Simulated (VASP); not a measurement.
Here is a VASP 6.6.1 calculation.

The input INCAR:

```
SYSTEM = Cr
PREC = Accurate ; ENCUT = 520
EDIFF = 1E-6 ; ISMEAR = 0
SIGMA = 0.15 ; LREAL = .FALSE.
LASPH = .TRUE. ; NELM = 60
ALGO = Normal ; ISIF = 2
LWAVE = .FALSE. ; LCHARG = .TRUE.
GGA = PS ; LELF = .TRUE.
LVHAR = .TRUE. ; NBANDS = 12
```

Contents of KPOINTS:

```
Automatic mesh
0
G
  24 24 24
  0 0 0
```

File POSCAR:

```
Cr
1.0
   -1.3698525000      1.3698525000      1.4419500000
    1.3698525000     -1.3698525000      1.4419500000
    1.3698525000      1.3698525000     -1.4419500000
Cr
1
Direct
    0.0000000000      0.0000000000      0.0000000000
```

Potentials or basis: VASP PAW PBE potentials, release 64 (Cr_pv).

The run is started by

```sh
$ cat potpaw_PBE.64/Cr_pv/POTCAR > POTCAR
$ mpirun -np 1 vasp_std > vasp.out
```

(1) What does it give for the band gap on the k mesh?

(2) What does it give for the pressure?

Results:

(1) zero (band 6 reaches 14.41 eV, above the bottom of band 7 at 11.04 eV).

(2) 8.7 GPa.

Caveat: the cell differs from its parent crystal (strain -0.050 along x and y, +0.000 along z); the PAW data sets were made with another functional, which shifts forces and pressure a little; the run has no spin polarisation.

Cost: the PBEsol single point behind this needed 76 s of wall time on one MPI rank of Intel Xeon Platinum 8488C (Sapphire Rapids). The host was shared with other jobs, which can slow a run.
